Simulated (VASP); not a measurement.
Input of a VASP 6.6.1 run:

Contents of INCAR:

```
SYSTEM = AlRu
ALGO = Fast
EDIFF = 1E-8
ENCUT = 520
GGA = CA
IBRION = 8
ISIF = 2
ISMEAR = -1
LASPH = .TRUE.
LCHARG = .FALSE.
LREAL = .FALSE.
LWAVE = .FALSE.
NELM = 100
NSW = 1
PREC = Accurate
SIGMA = 0.15
```

File KPOINTS:

```
k-points
0
G
  14 14 14
  0 0 0
```

The input POSCAR:

```
AlRu
1.0
    2.9276575817      0.0000000000      0.0000000000
    0.0000000000      2.9276575817      0.0000000000
    0.0000000000      0.0000000000      2.9276575817
Al Ru
1 1
Direct
    0.0000000000      0.0000000000      0.0000000000
    0.5000000000      0.5000000000      0.5000000000
```

Potentials or basis: VASP PAW LDA potentials, release 64 (Al, Ru_pv).

Command:

```sh
$ cat potpaw_LDA.64/Al/POTCAR potpaw_LDA.64/Ru_pv/POTCAR > POTCAR
$ mpirun -np 1 vasp_std > vasp.out
```

Predict the highest phonon frequency at Γ.

345 cm⁻¹.

Phonon frequencies in cm⁻¹ (negative: imaginary):
| q point | frequencies |
| --- | --- |
| (0.000, 0.000, 0.000) | 0 0 0 345 345 345 |

Caveat: the cell stands under pressure or tension, which shifts response properties.

Cost: the LDA phonon run behind this took 81 s on one MPI rank of Intel Xeon 6975P-C (Granite Rapids). The host was shared with other jobs, which can slow a run.
